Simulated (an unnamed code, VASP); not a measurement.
TaS2 in VASP and in the unnamed code

```xyz
3
Lattice="3.2376 0.0000 0.0000 -1.6188 2.8039 0.0000 0.0000 0.0000 24.5200" Properties=species:S:1:pos:R:3 pbc="T T T"
S     1.6188    0.9346    7.6463
S     1.6188    0.9346   10.7972
Ta    0.0000    1.8692    9.2246
```

Alike in both runs: task single point; functional PBEsol; k mesh 12 × 12 × 1; occupations gaussian, width 0.04 eV; no spin polarisation.

|  | VASP | unnamed code |
| --- | --- | --- |
| version | VASP 6.6.1 | unnamed code |
| potentials or method | VASP PAW PBE potentials, release 64 (S, Ta_pv), cutoff 400 eV | scalar-relativistic, plane waves, PAW |
| valence electrons in the cell | 23 | 25 |

|  | VASP | unnamed code | unnamed code less VASP |
| --- | --- | --- | --- |
| gap on the k mesh at the Fermi level (eV) | none | none | - |
| rms of the force components (eV/Å) | 0.037 | 0.031 | -0.0063 |

VASP's potentials were made for PBE, not for PBEsol, and the unnamed code warns of the same on its side. A gap of «none» marks a metal or a gap that the smearing closes. With one functional, cell and mesh, what is left measures potentials, basis and numerics. VASP's potentials hold 23 valence electrons a cell and the unnamed code's 25, so a difference there can come from the potentials and not from the codes. The unnamed code's warnings: xc potential rough in thin density.

Spin-orbit coupling is off throughout.

Cost of the runs:

- unnamed code: 5.5 s of wall time on 2 threads of an Intel Xeon Platinum 8375C (Ice Lake), started by `dft run input.yaml --threads 2 --pin off --max-ram 5120MiB --backend cpu --events-out ev --progress --plain --runs-dir out`.

Each run was timed once on a shared host, so it is rough. A run may also have computed things that aren't shown. The unnamed code was a development build.
